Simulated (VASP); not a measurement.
Runs of VASP 6.6.1 on CsI. The structure is that of space group Pm-3m (No. 221), or close to it. The cells are those of the table. 

| cell | gap on the mesh (eV) | pressure (GPa) |
| --- | --- | --- |
| a = 4.567 Å, 2 atoms | 3.70 | (a) |
| a = 4.567, b = 4.567, c = 4.338 Å, 2 atoms | 3.62 | 0.2 |
| a = 4.567, b = 4.567, c = 4.643 Å, 2 atoms | 3.62 | -0.6 |
| a = 4.567, b = 4.567, c = 4.414 Å, 2 atoms | 3.67 | 0.0 |
| a = 4.567, b = 4.567, c = 4.491 Å, 2 atoms | 3.70 | -0.2 |
| a = 4.567, b = 4.567, c = 4.795 Å, 2 atoms | (b) | (c) |
| a = 4.567, b = 4.567, c = 4.719 Å, 2 atoms | 3.54 | -0.7 |

Alike in all rows: task single point; level PBEsol; potentials or basis VASP PAW PBE potentials, release 64 (Cs_sv, I); no spin polarisation; k mesh 4 × 4 × 4; cutoff (eV) 500; smearing gaussian 0.02 eV.

**Question.** Fill in the values left out.

**Answer.** (a) -0.4; (b) 3.45; (c) -0.9.

Caveats: the PAW data sets were made with another functional, which shifts forces and pressure a little; spin-orbit coupling is left out, which moves the levels of the heavy elements.

A k mesh can miss the band edges, and the runs leave out spin-orbit coupling on Cs, I.

Run times: 7 timed runs behind this (PBEsol single point; inputs of 2 atoms) needed 26 to 46 s of wall time each (median 33 s), on one MPI rank of AMD EPYC 7R43 (Zen 3). Launch command: `mpirun -np 1 vasp_std > vasp.out`. The hosts were shared with other jobs.
